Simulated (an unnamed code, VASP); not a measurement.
**RbCl in VASP and in the unnamed code**

POSCAR

```
RbCl
1.0
    0.0000000000      3.2740000000      3.2740000000
    3.2740000000      0.0000000000      3.2740000000
    3.2740000000      3.2740000000      0.0000000000
Rb Cl
1 1
Direct
    0.0000000000      0.0000000000      0.0000000000
    0.5000000000      0.5000000000      0.5000000000
```

File INCAR.step1:

```
  PREC = Accurate
  ENCUT = 400
  EDIFF = 1E-5
  ISMEAR = 0
  SIGMA = 0.01
  LREAL = False
  LASPH = True
  NELM = 120
  ALGO = Normal
  ISIF = 2
  LWAVE = True
  LCHARG = False
  NBANDS = 15
  GGA = PE
  GGA_COMPAT = False
```

Contents of INCAR.step2:

```
  PREC = Accurate
  ENCUT = 400
  EDIFF = 1E-6
  ISMEAR = 0
  SIGMA = 0.01
  LREAL = False
  LASPH = True
  NELM = 120
  ALGO = Normal
  ISIF = 2
  LWAVE = False
  LCHARG = False
  GGA = PE
  LHFCALC = True
  AEXX = 0.25
  PRECFOCK = Normal
  NBANDS = 15
  ISTART = 1
  GGA_COMPAT = False
```

Contents of KPOINTS:

```
Automatic mesh
0
Gamma
  4 4 4
```

Input for the unnamed code:

```yaml
crystal:
  lattice:
    bravais: fcc
    a: 6.548
  space_group: 225
  atoms:
    - { symbol: Rb, position: [0.0, 0.0, 0.0] }
    - { symbol: Cl, position: [0.5, 0.0, 0.0] }
  reduce_to_primitive: true
basis:
  ecutwfc: 450.0
kpoints:
  mp_grid:
    grid: [4, 4, 4]
hamiltonian:
  xc: pbe0
scf:
  occupations:
    method: fixed
output:
  eigenvalues: true
```

Alike in both runs: task single point; functional PBE0; k mesh 4 × 4 × 4; no spin polarisation.

|  | VASP | unnamed code |
| --- | --- | --- |
| version | VASP 6.6.1 | unnamed code |
| potentials or method | VASP PAW PBE potentials, release 64 (Rb_sv, Cl), cutoff 400 eV | plane waves, PAW |
| occupations | gaussian, width 0.01 eV | fixed |
| valence electrons in the cell | 16 | 16 |

The unnamed code gave:

* gap on the k mesh at the Fermi level (eV): 7.09

**Question.** Estimate VASP's values.

**Answer.** gap on the k mesh at the Fermi level (eV): 7.10.
